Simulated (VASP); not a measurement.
# Cr (P6_3/mmc) in VASP: relaxation of shape and atoms at fixed volume with r2SCAN

Aim: the relaxation of shape and atoms at fixed volume of Cr with r2SCAN.

Everything below comes from runs of VASP 6.6.1. Logs are shortened: lines on timing, memory, paths and dates and some standing lists are left out, and cuts for length are marked.

## 1. The cell of the first run

The structure is hexagonal, space group P6_3/mmc (No. 194). Conventional cell: a = 2.480 Å, b = 2.480 Å, c = 4.517 Å, α = 90.00°, β = 90.00°, γ = 120.00°. Cr (site symmetry -6m2) has 12 Cr at 2.48 to 2.67 Å within 3.3 Å.

This isn't the form of Cr at room conditions, which is bcc.

## 2. Relaxation of shape and atoms at fixed volume, r2SCAN (12.03 Å³/atom)

Input file POSCAR:

```
Cr
1.0
    2.4802072646      0.0000000000      0.0000000000
   -1.2401036323      2.1479224978      0.0000000000
    0.0000000000      0.0000000000      4.5172686772
Cr
2
Direct
    0.3333333333      0.6666666667      0.2500000000
    0.6666666667      0.3333333333      0.7500000000
```

Input file INCAR.step1:

```
PREC     = Accurate       # precision mode
ENCUT    = 600            # plane-wave cutoff, eV
ISMEAR   = 0              # smearing method
SIGMA    = 0.1            # smearing width, eV
LREAL    = F              # projectors in reciprocal space
LASPH    = T              # aspherical terms in the spheres
NELM     = 60             # most SCF steps
GGA      = PE             # functional
ALGO     = Normal         # electronic algorithm
EDIFF    = 1E-4           # SCF threshold, eV
LWAVE    = T              # write WAVECAR
LCHARG   = F              # write CHGCAR
```

Input file INCAR.step2:

```
PREC     = Accurate       # precision mode
ENCUT    = 600            # plane-wave cutoff, eV
EDIFF    = 1E-6           # SCF threshold, eV
ISMEAR   = 0              # smearing method
SIGMA    = 0.1            # smearing width, eV
LREAL    = F              # projectors in reciprocal space
LASPH    = T              # aspherical terms in the spheres
NELM     = 60             # most SCF steps
ALGO     = Normal         # electronic algorithm
ISIF     = 4              # what is computed and relaxed
LWAVE    = F              # write WAVECAR
LCHARG   = F              # write CHGCAR
METAGGA  = R2SCAN         # meta-GGA
LMIXTAU  = T            
IBRION   = 2              # ionic algorithm
NSW      = 50             # ionic steps
EDIFFG   = -0.01          # ionic threshold
ISTART   = 1
```

Input file KPOINTS:

```
Automatic mesh
0
Gamma
  18 18 10
```

Potentials or basis: VASP PAW PBE potentials, release 64 (Cr_pv).

Launch:

```bash
cat potpaw_PBE.64/Cr_pv/POTCAR > POTCAR
cp INCAR.step1 INCAR
mpirun -np 1 vasp_std > vasp.out
cp INCAR.step2 INCAR
mpirun -np 1 vasp_std > vasp.out
```

OUTCAR:

```text
PREC = Accurate
   ENCUT = 600
   EDIFF = 1E-6
   ISMEAR = 0
   LREAL = F
   LASPH = T
   NELM = 60
   ISIF = 4
   METAGGA = R2SCAN
   IBRION = 2
   NSW = 50
   EDIFFG = -0.01
   ISTART = 1

 ion  position               nearest neighbor table
   1  0.333  0.667  0.250-   2 2.67   2 2.67   2 2.67   2 2.67   2 2.67   2 2.67
   2  0.667  0.333  0.750-   1 2.67   1 2.67   1 2.67   1 2.67   1 2.67   1 2.67

  LATTYP: Found a hexagonal cell.
 ALAT       =     2.4802072646
 C/A-ratio  =     1.8213270889

  Lattice vectors:

 A1 = (   2.4802072646,   0.0000000000,   0.0000000000)
 A2 = (  -1.2401036323,   2.1479224978,   0.0000000000)
 A3 = (   0.0000000000,   0.0000000000,   4.5172686772)

Analysis of symmetry for initial positions (statically):
=====================================================================
 Subroutine PRICEL returns:
 Original cell was already a primitive cell.

 Routine SETGRP: Setting up the symmetry group for a
 hexagonal supercell.

 Subroutine GETGRP returns: Found 24 space group operations
 (whereof 12 operations were pure point group operations)
 out of a pool of 24 trial point group operations.

The static configuration has the point symmetry D_3d.
 The point group associated with its full space group is D_6h.

Analysis of symmetry for dynamics (positions and initial velocities):
=====================================================================
 Subroutine PRICEL returns:
 Original cell was already a primitive cell.

 Routine SETGRP: Setting up the symmetry group for a
 hexagonal supercell.

 Subroutine GETGRP returns: Found 24 space group operations
 (whereof 12 operations were pure point group operations)
 out of a pool of 24 trial point group operations.

The dynamic configuration has the point symmetry D_3d.
 The point group associated with its full space group is D_6h.

 Subroutine INISYM returns: Found 24 space group operations
 (whereof 12 operations are pure point group operations),
 and found     1 'primitive' translations

----------------------------------------------------------------------------------------

                                     Primitive cell

  volume of cell :      24.0648

  direct lattice vectors                    reciprocal lattice vectors
     2.480207265  0.000000000  0.000000000     0.403192110  0.232783073  0.000000000
    -1.240103632  2.147922498  0.000000000     0.000000000  0.465566146  0.000000000
     0.000000000  0.000000000  4.517268677     0.000000000  0.000000000  0.221372708

  length of vectors
     2.480207265  2.480207265  4.517268677     0.465566146  0.465566146  0.221372708

  position of ions in fractional coordinates (direct lattice)
     0.333333333  0.666666667  0.250000000
     0.666666667  0.333333333  0.750000000

  ion indices of the primitive-cell ions
   primitive index   ion index
                 1           1
                 2           2

----------------------------------------------------------------------------------------

 KPOINTS: Automatic mesh

Automatic generation of k-mesh.
 Grid dimensions read from file:
 generate k-points for:   18   18   10

 Generating k-lattice:

  Cartesian coordinates                     Fractional coordinates (reciprocal lattice)
     0.022399562  0.012932393  0.000000000     0.055555556 -0.000000000  0.000000000
     0.000000000  0.025864786  0.000000000     0.000000000  0.055555556  0.000000000
     0.000000000  0.000000000  0.022137271     0.000000000  0.000000000  0.100000000

  Length of vectors
     0.025864786  0.025864786  0.022137271

  Shift w.r.t. Gamma in fractional coordinates (k-lattice)
     0.000000000  0.000000000  0.000000000

 Subroutine IBZKPT returns following result:
 ===========================================

 Found    222 irreducible k-points:

 Following reciprocal coordinates:
            Coordinates               Weight
  0.000000  0.000000  0.000000      1.000000
  0.055556  0.000000  0.000000      6.000000
  0.111111  0.000000  0.000000      6.000000
  0.166667 -0.000000  0.000000      6.000000
  0.222222 -0.000000  0.000000      6.000000
  0.277778  0.000000  0.000000      6.000000
[... 16 lines left out ...]
  0.333333  0.111111  0.000000     12.000000
  0.388889  0.111111  0.000000     12.000000
 [... further k-points ...]
   k-points           NKPTS =    222   k-points in BZ     NKDIM =    222   number of bands    NBANDS=     16
   number of dos      NEDOS =    301   number of ions     NIONS =      2
   total plane-waves  NPLWV =  14400
   dimension x,y,z NGX =    20 NGY =   20 NGZ =   36
   dimension x,y,z NGXF=    40 NGYF=   40 NGZF=   72
   ions per type =               2
   NGX,Y,Z   is equivalent  to a cutoff of  13.41, 13.41, 13.25 a.u.
   NGXF,Y,Z  is equivalent  to a cutoff of  26.81, 26.81, 26.50 a.u.
 SYSTEM =  unknown system
   PREC   = accura    normal or accurate (medium, high low for compatibility)
   ISTART =      1    job   : 0-new  1-cont  2-samecut
   ICHARG =      0    charge: 1-file 2-atom 10-const
   ISPIN  =      1    spin polarized calculation?
   LNONCOLLINEAR =      F non collinear calculations
   LSORBIT =      F    spin-orbit coupling
   LASPH  =      T    aspherical Exc in radial PAW
   ENCUT  =  600.0 eV  44.10 Ry    6.64 a.u.   4.95  4.95  9.02*2*pi/ulx,y,z
   NELM   =     60;   NELMIN=  2; NELMDL=  0     # of ELM steps
   EDIFF  = 0.1E-05   stopping-criterion for ELM
   LREAL  =      F    real-space projection
   EDIFFG = -.1E-01   stopping-criterion for IOM
   NSW    =     50    number of steps for IOM
   IBRION =      2    ionic relax: 0-MD 1-quasi-New 2-CG
   NFREE  =      1    steps in history (QN), initial steepest desc. (CG)
   ISIF   =      4    stress and relaxation
   ISYM   =      2    0-nonsym 1-usesym 2-fastsym
   POTIM  = 0.5000    time-step for ionic-motion
   TEBEG  =    0.0;   TEEND  =   0.0 temperature during run
   PSTRESS=    0.0 pullay stress
   NELECT =      24.0000    total number of electrons
   NUPDOWN=      -1.0000    fix difference up-down
   EMIN   =  10.00;   EMAX   =-10.00  energy-range for DOS
   EFERMI =   0.00;   METHOD = LEGACY
   ISMEAR =     0;   SIGMA  =   0.10  broadening in eV -4-tet -1-fermi 0-gaus
   EFERMI_NEDOS =   21; number of points for ismear=-14 and -15
   IALGO  =     38    algorithm
   IMIX   =      4    mixing-type and parameters
     AMIX     =   0.40;   BMIX     =  1.00
     AMIX_MAG =   1.60;   BMIX_MAG =  1.00
  volume/ion in A,a.u.               =      12.03        81.20
  Fermi-wavevector in a.u.,A,eV,Ry     =   1.635628  3.090888 36.399359  2.675277
  Thomas-Fermi vector in A             =   2.727069
   LORBIT       =      0    0 simple, 1 ext, 2 COOP (PROOUT), +10 PAW based schemes
   METAGGA = R2SCAN    functional components
   LHFCALC =     F    Hartree Fock is set to
   AEXX    =    0.0000 exact exchange contribution
   IVDW    =     0    specifies the selected vdW correction
   LEPSILON=     F    determine dielectric tensor
   LRPA    =     F    only Hartree local field effects (RPA)
 conjugate gradient relaxation of ions
 non-spin polarized calculation
 Gauss-broadening in eV      SIGMA  =   0.10
  energy-cutoff  :      600.00
  volume of cell :       24.06
 maximum number of plane-waves:       825
 NGX is ok and might be reduce to    20
   NGX =  9   NGY =  9   NGZ = 19

--------------------------------------- Ionic step        1  -------------------------------------------

 number of electron      24.0000008 magnetization

 Free energy of the ion-electron system (eV)
  ---------------------------------------------------
  ext. energy  EPLUGINS =         0.00000000
  ---------------------------------------------------
  free energy    TOTEN  =       -28.67681513 eV

  energy without entropy =      -28.66388434  energy(sigma->0) =      -28.67034974

------------------------ aborting loop because EDIFF is reached ----------------------------------------

  FORCE on cell =-STRESS in cart. coord.  units (eV):
  Direction    XX          YY          ZZ          XY          YZ          ZX
  --------------------------------------------------------------------------------------
  -------------------------------------------------------------------------------------
  Total       -1.0366247     -1.0366247     -0.8844287      0.0000000      0.0000000      0.0000000
  in kB      -69.0159774    -69.0159774    -58.8831329      0.0000000      0.0000000      0.0000000
  external PRESSURE =     -65.6383626 kB  Pullay stress =       0.0000000 kB
[... 57 lines left out ...]
  energy  without entropy=      -28.6643341247  energy(sigma->0) =      -28.67064271

--------------------------------------- Ionic step        3  -------------------------------------------

 number of electron      24.0000006 magnetization

 Free energy of the ion-electron system (eV)
  ---------------------------------------------------
  ext. energy  EPLUGINS =         0.00000000
  ---------------------------------------------------
  free energy    TOTEN  =       -28.67696634 eV

  energy without entropy =      -28.66427929  energy(sigma->0) =      -28.67062282

 E-fermi :  10.2533     XC(G=0): -14.6817

 val. band max:       10.2525412958   @ k =   0.3333   0.3333   0.2000
 cond. band min:      10.2551353105   @ k =   0.3333   0.1111   0.3000
 fundamental gap:      0.0025940147
 Fermi energy:        10.2532523258

 k-point     1 :       0.0000    0.0000    0.0000
  band No.  band energies     occupation
      1     -34.6958      2.00000
      2     -34.0617      2.00000
      3     -33.8462      2.00000
      4     -33.8462      2.00000
      5     -33.7906      2.00000
      6     -33.7906      2.00000
[... 8 lines left out ...]
     15      11.5581      0.00000
     16      11.5582      0.00000
[... 420 lines left out ...]
  band No.  band energies     occupation
      1     -34.7000      2.00000
      2     -34.6167      2.00000
      3     -34.3396      2.00000
      4     -34.1386      2.00000
      5     -34.1326      2.00000
      6     -34.0330      2.00000
[... 8 lines left out ...]
     15      12.4332      0.00000
     16      12.8695      0.00000

 [... further k-points ...]
[... 5 lines left out ...]
  --------------------------------------------------------------------------------------
  -------------------------------------------------------------------------------------
  Total       -0.9721395     -0.9721395     -0.9778763      0.0000000      0.0000000      0.0000000
  in kB      -64.7227035    -64.7227035    -65.1046454      0.0000000      0.0000000      0.0000000
  external PRESSURE =     -64.8500175 kB  Pullay stress =       0.0000000 kB
[... 17 lines left out ...]
  FREE ENERGIE OF THE ION-ELECTRON SYSTEM (eV)
  ---------------------------------------------------
  free  energy   TOTEN  =       -28.6769663412 eV

  energy  without entropy=      -28.6642792913  energy(sigma->0) =      -28.67062282

 reached required accuracy - stopping structural energy minimisation
```

Run time: 6 min. Hardware: 1 thread of Intel Xeon 6975P-C (Granite Rapids), shared host; peak memory 0.21 GiB.

What came out:

* Free energy: -28.6770 eV
* Energy gained by relaxing: 0.1 meV/atom
* Ionic steps: 3
* Pressure after relaxing: -6.5 GPa
* Band gap on the k mesh: zero (bands 12 and 13 overlap by 1.46 eV)

Step by step:
| step | energy change (eV) | largest force (eV/Å) | pressure (GPa) | volume (Å³) |
| --- | --- | --- | --- | --- |
| 1 | 0.0000 | 0.0000 | -6.56 | 24.06 |
| 2 | -0.0001 | 0.0000 | -6.46 | 24.06 |
| 3 | -0.0002 | 0.0000 | -6.49 | 24.06 |

Final structure:
```xyz
2
Lattice="2.4779 0.0000 0.0000 -1.2389 2.1459 0.0000 0.0000 0.0000 4.5258" Properties=species:S:1:pos:R:3 pbc="T T T"
Cr    0.0000    1.4306    1.1315
Cr    1.2389    0.7153    3.3944
```

Caveat: the PAW data sets were made with another functional, which shifts forces and pressure a little; the run has no spin polarisation.
